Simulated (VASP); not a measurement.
# SnSe (Fm-3m) in VASP: a series of runs

SnSe is run at these levels: HSE06, r2SCANh; tasks: single point.

Everything below comes from runs of VASP 6.6.1. Logs are shortened: lines on timing, memory, paths and dates and some standing lists are left out, and cuts for length are marked.

## Step 1: The cell of the first run

The structure is cubic, space group Fm-3m (No. 225). Conventional cell: a = 6.020 Å, b = 6.020 Å, c = 6.020 Å, α = 90.00°, β = 90.00°, γ = 90.00°. Within 4.0 Å of Sn (site symmetry m-3m) lie 6 Se at 3.01 Å. Within 4.0 Å of Se (site symmetry m-3m) lie 6 Sn at 3.01 Å.

## Step 2: Single point, HSE06, non-collinear spin, zero start, spin-orbit coupling

Input file POSCAR:

```
SnSe
1.0
    0.0000000000      3.0100000000      3.0100000000
    3.0100000000      0.0000000000      3.0100000000
    3.0100000000      3.0100000000      0.0000000000
Sn Se
1 1
Direct
    0.0000000000      0.0000000000      0.0000000000
    0.5000000000      0.5000000000      0.5000000000
```

Input file INCAR.step1:

```
SYSTEM = SnSe
PREC = Accurate
ENCUT = 400
EDIFF = 1E-5
ISMEAR = -1
SIGMA = 0.05
LREAL = .FALSE.
LASPH = .TRUE.
NELM = 200
ALGO = Normal
ISIF = 2
LWAVE = .TRUE.
LCHARG = .FALSE.
MAGMOM = 0 0 0 0 0 0
LORBIT = 11
LSORBIT = .TRUE.
GGA_COMPAT = .FALSE.
LORBMOM = .TRUE.
NBANDS = 32
GGA = PE
```

Input file INCAR.step2:

```
SYSTEM = SnSe
PREC = Accurate
ENCUT = 400
EDIFF = 1E-6
ISMEAR = -1
SIGMA = 0.05
LREAL = .FALSE.
LASPH = .TRUE.
NELM = 200
ALGO = Normal
ISIF = 2
LWAVE = .FALSE.
LCHARG = .FALSE.
MAGMOM = 0 0 0 0 0 0
LORBIT = 11
LSORBIT = .TRUE.
GGA_COMPAT = .FALSE.
LORBMOM = .TRUE.
GGA = PE
LHFCALC = .TRUE.
HFSCREEN = 0.2079
PRECFOCK = Normal
NBANDS = 32
ISTART = 1
```

Input file KPOINTS:

```
regular mesh
0
G
  4 4 4
  0 0 0
```

Potentials or basis: VASP PAW PBE potentials, release 64 (Sn_d, Se).

Started as:

```console
cat potpaw_PBE.64/Sn_d/POTCAR potpaw_PBE.64/Se/POTCAR > POTCAR
cp INCAR.step1 INCAR
mpirun -np 1 vasp_ncl > vasp.out
cp INCAR.step2 INCAR
mpirun -np 1 vasp_ncl > vasp.out
```

OUTCAR:

```text
SYSTEM = SnSe
   PREC = Accurate
   ENCUT = 400
   EDIFF = 1E-6
   ISMEAR = -1
   LREAL = .FALSE.
   LASPH = .TRUE.
   NELM = 200
   ISIF = 2
   LORBIT = 11
   LSORBIT = .TRUE.
   GGA = PE
   LHFCALC = .TRUE.
   HFSCREEN = 0.2079
   PRECFOCK = Normal
   ISTART = 1

 ion  position               nearest neighbor table
   1  0.000  0.000  0.000-   2 3.01   2 3.01   2 3.01   2 3.01   2 3.01   2 3.01
   2  0.500  0.500  0.500-   1 3.01   1 3.01   1 3.01   1 3.01   1 3.01   1 3.01

  LATTYP: Found a face centered cubic cell.
 ALAT       =     6.0200000000

  Lattice vectors:

 A1 = (   0.0000000000,   3.0100000000,   3.0100000000)
 A2 = (   3.0100000000,   0.0000000000,   3.0100000000)
 A3 = (   3.0100000000,   3.0100000000,   0.0000000000)

Analysis of symmetry for initial positions (statically):
=====================================================================
 Subroutine PRICEL returns:
 Original cell was already a primitive cell.

 Routine SETGRP: Setting up the symmetry group for a
 face centered cubic supercell.

 Subroutine GETGRP returns: Found 48 space group operations
 (whereof 48 operations were pure point group operations)
 out of a pool of 48 trial point group operations.

The static configuration has the point symmetry O_h .

Analysis of symmetry for dynamics (positions and initial velocities):
=====================================================================
 Subroutine PRICEL returns:
 Original cell was already a primitive cell.

 Routine SETGRP: Setting up the symmetry group for a
 face centered cubic supercell.

 Subroutine GETGRP returns: Found 48 space group operations
 (whereof 48 operations were pure point group operations)
 out of a pool of 48 trial point group operations.

The dynamic configuration has the point symmetry O_h .

Analysis of structural, dynamic, and magnetic symmetry:
=====================================================================
 Subroutine PRICEL returns:
 Original cell was already a primitive cell.

 Routine SETGRP: Setting up the symmetry group for a
 face centered cubic supercell.

 Subroutine GETGRP returns: Found 48 space group operations
 (whereof 48 operations were pure point group operations)
 out of a pool of 48 trial point group operations.

The overall configuration has the point symmetry O_h .

 Subroutine INISYM returns: Found 48 space group operations
 (whereof 48 operations are pure point group operations),
 and found     1 'primitive' translations

----------------------------------------------------------------------------------------

                                     Primitive cell

  volume of cell :      54.5418

  direct lattice vectors                    reciprocal lattice vectors
     0.000000000  3.010000000  3.010000000    -0.166112957  0.166112957  0.166112957
     3.010000000  0.000000000  3.010000000     0.166112957 -0.166112957  0.166112957
     3.010000000  3.010000000  0.000000000     0.166112957  0.166112957 -0.166112957

  length of vectors
     4.256782823  4.256782823  4.256782823     0.287716081  0.287716081  0.287716081

  position of ions in fractional coordinates (direct lattice)
     0.000000000  0.000000000  0.000000000
     0.500000000  0.500000000  0.500000000

  ion indices of the primitive-cell ions
   primitive index   ion index
                 1           1
                 2           2

----------------------------------------------------------------------------------------

 KPOINTS: regular mesh

Automatic generation of k-mesh.
 Grid dimensions read from file:
 generate k-points for:    4    4    4

 Generating k-lattice:

  Cartesian coordinates                     Fractional coordinates (reciprocal lattice)
    -0.041528239  0.041528239  0.041528239     0.250000000  0.000000000  0.000000000
     0.041528239 -0.041528239  0.041528239     0.000000000  0.250000000  0.000000000
     0.041528239  0.041528239 -0.041528239     0.000000000  0.000000000  0.250000000

  Length of vectors
     0.071929020  0.071929020  0.071929020

  Shift w.r.t. Gamma in fractional coordinates (k-lattice)
     0.000000000  0.000000000  0.000000000

 Subroutine IBZKPT returns following result:
 ===========================================

 Found      8 irreducible k-points:

 Following reciprocal coordinates:
            Coordinates               Weight
  0.000000  0.000000  0.000000      1.000000
  0.250000  0.000000  0.000000      8.000000
[... 43 lines left out ...]
     AMIX     =   0.40;   BMIX     =  1.00
     AMIX_MAG =   1.60;   BMIX_MAG =  1.00
  volume/ion in A,a.u.               =      27.27       184.03
  Fermi-wavevector in a.u.,A,eV,Ry     =   1.171768  2.214321 18.681350  1.373040
  Thomas-Fermi vector in A             =   2.308207
   LORBIT       =     11    0 simple, 1 ext, 2 COOP (PROOUT), +10 PAW based schemes
   GGA     = PE    functional components
   LHFCALC =     T    Hartree Fock is set to
   PRECFOCK=normal    Normal, Fast or Accurate (Low or Medium for compatibility)
   ENCUT4O =  -1.0   cutoff for four orbital integrals eV
   NKREDX  =     1    reduce k-point grid by
   NKREDY  =     1    reduce k-point grid by
   NKREDZ  =     1    reduce k-point grid by
   AEXX    =    0.2500 exact exchange contribution
   HFSCREEN=    0.2079 screening length (either q_TF or 0.3 A-1)
   HFSCREENC=   0.2079 screening length for correlation (either q_TF or 0.3 A-1)
   ENCUTFOCK=  -1.0 apply spherical cutoff to Coloumb kernel
   IVDW    =     0    specifies the selected vdW correction
   LEPSILON=     F    determine dielectric tensor
   LRPA    =     F    only Hartree local field effects (RPA)
  energy-cutoff  :      400.00
  volume of cell :       54.54
 maximum number of plane-waves:      1996
  NGX = 24; NGY = 24; NGZ = 24

 number of electron      19.9999997 magnetization       0.0000001      0.0000000     -0.0000001

 number of electron      19.9999997 magnetization      -0.0000000     -0.0000000     -0.0000000

 number of electron      19.9999997 magnetization       0.0000000     -0.0000000     -0.0000000

 number of electron      19.9999997 magnetization       0.0000000      0.0000000      0.0000000

 Free energy of the ion-electron system (eV)
  ---------------------------------------------------
  ext. energy  EPLUGINS =         0.00000000
  ---------------------------------------------------
  free energy    TOTEN  =        -9.84932664 eV

  energy without entropy =       -9.84893086  energy(sigma->0) =       -9.84912875

 E-fermi :   5.8199     XC(G=0):  -8.0173

 val. band max:        5.5555342036   @ k =   0.5000   0.0000   0.0000
 cond. band min:       6.0841703738   @ k =   0.5000   0.0000   0.0000
 fundamental gap:      0.5286361702
 Fermi energy:         5.8198522673

 k-point     1 :       0.0000    0.0000    0.0000
  band No.  band energies     occupation
      1     -19.1667      1.00000
      2     -19.1667      1.00000
      3     -19.1667      1.00000
      4     -19.1667      1.00000
      5     -18.1044      1.00000
      6     -18.1044      1.00000
[... 269 lines left out ...]
     31      17.5032      0.00000
     32      17.5032      0.00000

------------------------ aborting loop because EDIFF is reached ----------------------------------------

  FORCE on cell =-STRESS in cart. coord.  units (eV):
  Direction    XX          YY          ZZ          XY          YZ          ZX
  --------------------------------------------------------------------------------------
  -------------------------------------------------------------------------------------
  Total       -0.6500877     -0.6500877     -0.6500877     -0.0000000      0.0000000      0.0000000
  in kB      -19.0964693    -19.0964693    -19.0964693     -0.0000000      0.0000000      0.0000000
  external PRESSURE =     -19.0964693 kB  Pullay stress =       0.0000000 kB

 VOLUME and BASIS-vectors are now :
 -----------------------------------------------------------------------------
  energy-cutoff  :      400.00
  volume of cell :       54.54
      direct lattice vectors                 reciprocal lattice vectors
     0.000000000  3.010000000  3.010000000    -0.166112957  0.166112957  0.166112957
     3.010000000  0.000000000  3.010000000     0.166112957 -0.166112957  0.166112957
     3.010000000  3.010000000  0.000000000     0.166112957  0.166112957 -0.166112957

 POSITION                                       TOTAL-FORCE (eV/Angst)
 -----------------------------------------------------------------------------------
      0.00000      0.00000      0.00000        -0.000000      0.000000      0.000000
      3.01000      3.01000      3.01000         0.000000     -0.000000     -0.000000
 -----------------------------------------------------------------------------------
    total drift:                               -0.000000     -0.000001     -0.000000

  FREE ENERGIE OF THE ION-ELECTRON SYSTEM (eV)
  ---------------------------------------------------
  free  energy   TOTEN  =        -9.8493266383 eV

  energy  without entropy=       -9.8489308572  energy(sigma->0) =       -9.84912875

 orbital moment (x)

 # of ion     p       d       tot
 ----------------------------------------
  1        -0.000  -0.000  -0.000
  2         0.000   0.000   0.000
 ----------------------------------------
           -0.000  -0.000  -0.000

 orbital moment (y)

 # of ion     p       d       tot
 ----------------------------------------
  1        -0.000  -0.000  -0.000
  2         0.000   0.000   0.000
 ----------------------------------------
           -0.000  -0.000  -0.000

 orbital moment (z)

 # of ion     p       d       tot
 ----------------------------------------
  1        -0.000  -0.000  -0.000
  2        -0.000   0.000   0.000
 ----------------------------------------
           -0.000  -0.000  -0.000

 Spin-Orbit-Coupling matrix elements

 Ion:    1  E_soc:     -0.0844587
 l=   1
     0.0000000    -0.0082981    -0.0082981
    -0.0082981     0.0000000    -0.0082981
    -0.0082981    -0.0082981     0.0000000
 l=   2
     0.0000000    -0.0011539     0.0000000    -0.0011539    -0.0046244
    -0.0011539     0.0000000    -0.0034683    -0.0011539    -0.0011561
     0.0000000    -0.0034683     0.0000000    -0.0034683     0.0000000
    -0.0011539    -0.0011539    -0.0034683     0.0000000    -0.0011561
    -0.0046244    -0.0011561     0.0000000    -0.0011561     0.0000000
 l=   3
     0.0000000     0.0000000     0.0000000     0.0000000     0.0000000     0.0000000     0.0000000
     0.0000000     0.0000000     0.0000000     0.0000000     0.0000000     0.0000000     0.0000000
     0.0000000     0.0000000     0.0000000     0.0000000     0.0000000     0.0000000     0.0000000
     0.0000000     0.0000000     0.0000000     0.0000000     0.0000000     0.0000000     0.0000000
     0.0000000     0.0000000     0.0000000     0.0000000     0.0000000     0.0000000     0.0000000
     0.0000000     0.0000000     0.0000000     0.0000000     0.0000000     0.0000000     0.0000000
     0.0000000     0.0000000     0.0000000     0.0000000     0.0000000     0.0000000     0.0000000

 Ion:    2  E_soc:     -0.0404633
 l=   1
     0.0000000    -0.0067554    -0.0067554
    -0.0067554     0.0000000    -0.0067554
    -0.0067554    -0.0067554     0.0000000
 l=   2
     0.0000000    -0.0000032     0.0000000    -0.0000032     0.0000147
    -0.0000032     0.0000000     0.0000111    -0.0000032     0.0000037
     0.0000000     0.0000111     0.0000000     0.0000111     0.0000000
    -0.0000032    -0.0000032     0.0000111     0.0000000     0.0000037
     0.0000147     0.0000037     0.0000000     0.0000037     0.0000000
 l=   3
     0.0000000     0.0000000     0.0000000     0.0000000     0.0000000     0.0000000     0.0000000
     0.0000000     0.0000000     0.0000000     0.0000000     0.0000000     0.0000000     0.0000000
     0.0000000     0.0000000     0.0000000     0.0000000     0.0000000     0.0000000     0.0000000
     0.0000000     0.0000000     0.0000000     0.0000000     0.0000000     0.0000000     0.0000000
     0.0000000     0.0000000     0.0000000     0.0000000     0.0000000     0.0000000     0.0000000
     0.0000000     0.0000000     0.0000000     0.0000000     0.0000000     0.0000000     0.0000000
     0.0000000     0.0000000     0.0000000     0.0000000     0.0000000     0.0000000     0.0000000

 total charge

# of ion       s       p       d       tot
------------------------------------------
    1        1.401   0.660   9.992  12.052
    2        1.501   2.310   0.026   3.838
--------------------------------------------------
tot          2.902   2.970  10.018  15.890

 magnetization (x)

# of ion       s       p       d       tot
------------------------------------------
    1       -0.000   0.000   0.000   0.000
    2       -0.000  -0.000   0.000  -0.000
--------------------------------------------------
tot         -0.000  -0.000   0.000  -0.000

 magnetization (y)

# of ion       s       p       d       tot
------------------------------------------
    1       -0.000   0.000   0.000   0.000
    2       -0.000   0.000   0.000   0.000
--------------------------------------------------
tot         -0.000   0.000   0.000   0.000

 magnetization (z)

# of ion       s       p       d       tot
------------------------------------------
    1        0.000   0.000   0.000   0.000
    2        0.000   0.000   0.000   0.000
--------------------------------------------------
tot          0.000   0.000   0.000   0.000
```

Wall time 49 min (1 thread of Intel Xeon 8259CL, shared host); peak memory 0.37 GiB.

What came out:

| Property | Result |
| --- | --- |
| Free energy | -9.8493 eV |
| Pressure | -1.9 GPa |
| Net moment | 0.00 μB per cell |
| Valence electrons inside the program's atomic spheres | Sn 12.05; Se 3.84 |

Moments on the atoms (μB; x, y, z):
```
Sn  0.00 0.00 0.00
Se  0.00 0.00 0.00
```

Caveat: the k points lie up to 0.45 Å⁻¹ apart; the PAW data sets were made with another functional, which shifts forces and pressure a little.

## Step 3: Single point, r2SCANh, non-collinear spin, zero start, spin-orbit coupling

POSCAR is that of step 2.

INCAR.step1, as its differences from that of step 2:

```diff
@@ -2,6 +2,6 @@
 PREC = Accurate
-ENCUT = 400
+ENCUT = 440
 EDIFF = 1E-5
-ISMEAR = -1
-SIGMA = 0.05
+ISMEAR = 0
+SIGMA = 0.01
 LREAL = .FALSE.
@@ -13,2 +13,3 @@
 LCHARG = .FALSE.
+LNONCOLLINEAR = .TRUE.
 MAGMOM = 0 0 0 0 0 0
```

Input file INCAR.step2:

```
SYSTEM = SnSe
PREC = Accurate
ENCUT = 440
EDIFF = 1E-6
ISMEAR = 0
SIGMA = 0.01
LREAL = .FALSE.
LASPH = .TRUE.
NELM = 200
ALGO = Normal
ISIF = 2
LWAVE = .FALSE.
LCHARG = .FALSE.
LNONCOLLINEAR = .TRUE.
MAGMOM = 0 0 0 0 0 0
LORBIT = 11
LSORBIT = .TRUE.
GGA_COMPAT = .FALSE.
LORBMOM = .TRUE.
METAGGA = R2SCAN
LHFCALC = .TRUE.
AEXX = 0.1
LMIXTAU = .TRUE.
PRECFOCK = Normal
NBANDS = 32
ISTART = 1
```

Input file KPOINTS:

```
Automatic mesh
0
G
  4 4 4
  0 0 0
```

Potentials or basis: VASP PAW PBE potentials, release 64 (Sn_d, Se).

Started as:

```console
cat potpaw_PBE.64/Sn_d/POTCAR potpaw_PBE.64/Se/POTCAR > POTCAR
cp INCAR.step1 INCAR
mpirun -np 1 vasp_ncl > vasp.out
cp INCAR.step2 INCAR
mpirun -np 1 vasp_ncl > vasp.out
```

Run time: 45 min. Hardware: 1 thread of Intel Xeon Platinum 8259CL at 2.50GHz (Skylake/Cascade Lake), shared host; peak memory 0.35 GiB.

It converged, with:

```
Free energy                                           : -37.9056 eV
Pressure                                              : -1.8 GPa
Net moment                                            : 0.00 μB per cell
Valence electrons inside the program's atomic spheres : Sn 12.03; Se 3.84
```

Moments on the atoms (μB; x, y, z):
```
Sn  0.00 0.00 0.00
Se  0.00 0.00 0.00
```

Caveat: the k points lie up to 0.45 Å⁻¹ apart; the PAW data sets were made with another functional, which shifts forces and pressure a little.
